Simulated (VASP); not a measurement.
Runs of VASP 6.6.1 on MgZn3O4. The structure is that of space group P-43m (No. 215), or close to it. The cells are those of the table. 

```tsv
level	potentials or basis	cell	k mesh	cutoff (eV)	smearing	second run	gap on the mesh (eV)	pressure (GPa)	largest force (eV/Å)
PBE	VASP PAW PBE potentials, release 64 (Mg, Zn, O)	a = 4.614 Å, 8 atoms	6 × 6 × 6	520	gaussian 0.01 eV	-	1.28	0.6	(b)
r2SCAN	VASP PAW PBE potentials, release 64 (Mg, Zn, O)	a = 4.613 Å, 8 atoms	6 × 6 × 6	520	gaussian 0.02 eV	-	1.74	-4.8	0.01
PBE	VASP PAW PBE potentials, release 64 (Mg, Zn, O)	a = 4.598 Å, 8 atoms	4 × 4 × 4	520	gaussian 0.1 eV	-	1.28	1.9	-
PBE	VASP PAW PBE potentials, release 64 (Mg_sv, Zn, O)	a = 4.614 Å, 8 atoms	6 × 6 × 6	600	gaussian 0.01 eV	valence_matched	1.28	(a)	0.02
PBE	VASP PAW PBE potentials, release 64 (Mg, Zn, O)	a = 4.613 Å, 8 atoms	6 × 6 × 6	520	gaussian 0.02 eV	-	1.28	0.6	0.06
```

Alike in all rows: task single point; no spin polarisation.

Question: Estimate the missing entries.

Answer: (a) 0.5; (b) 0.07.

Caveats: the PAW data sets were made with another functional, which shifts forces and pressure a little (some runs); the cutoff is under 1.25 times the usual one of these potentials, so pressure, stress and relaxed cells hold a basis-set (Pulay) error (some runs).

The runs don't all hold the same shells in valence.

Wall times with 8 atoms in the input: PBE single point (4 runs), 45 to 83 s each; r2SCAN single point, 1.8 min. They ran on one MPI rank of Intel Xeon 6975P-C (Granite Rapids) or Intel Xeon Platinum 8259CL (Skylake/Cascade Lake). Launch command: `mpirun -np 1 vasp_std > vasp.out`. This isn't a like-for-like benchmark. The hosts were shared, so the times are rough.
